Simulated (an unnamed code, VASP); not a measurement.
## In2C in VASP and in the unnamed code

```xyz
3
Lattice="0.0000 3.2645 3.2645 3.2645 0.0000 3.2645 3.2645 3.2645 0.0000" Properties=species:S:1:pos:R:3 pbc="T T T"
In    1.6323    1.6323    1.6323
In    4.8968    4.8968    4.8968
C     0.0000    0.0000    0.0000
```

Change from the starting cell: species swapped into the Al2Pt type (Fm-3m, No. 225).

Alike in both runs: task relaxation of cell and atoms; functional PBE; k mesh 4 × 4 × 4; occupations gaussian, width 0.1 eV; no spin polarisation.

|  | VASP | unnamed code |
| --- | --- | --- |
| version | VASP 6.6.1 | unnamed code |
| potentials or method | VASP PAW PBE potentials, release 64 (In_d, C), cutoff 600 eV | scalar-relativistic, plane waves, PAW |
| valence electrons in the cell | 30 | 30 |

The unnamed code gave:

```
gap on the k mesh at the Fermi level, each at its own relaxed structure (eV) : none
relaxed volume (Å³/atom)                                                     : 19.57
relaxed length of the cell vector where the two differ most in proportion (Å)              : 4.362
```

Task: Which values does VASP return?

Result: gap on the k mesh at the Fermi level, each at its own relaxed structure (eV): none; relaxed volume (Å³/atom): 19.52; relaxed length of the cell vector where the two differ most in proportion (Å): 4.359.

A gap of «none» marks a metal or a gap that the smearing closes.

The k mesh is coarse, so the values compare programs but aren't converged. Noted on VASP's run: the volume moved by over 15 %.

Cost of the runs:

|  | VASP | unnamed code |
| --- | --- | --- |
| wall time | not given | 2.5 s |
| run on | 1 core | 1 thread |
| processor | AMD EPYC 7R43 (Zen 3) | AMD EPYC 9R14 (Zen 4) |
| launch command | `mpirun -np 1 vasp_std > vasp.out` | `dft run input.yaml --threads 1 --pin off --max-ram 2560MiB --backend cpu --events-out ev --progress --plain --runs-dir out` |

Each time is that of a single run on a host shared with other jobs, which can slow it. The unnamed code's time covers its whole relaxation, of 5 steps. The unnamed code was a development build. These times show the scale of the cost.
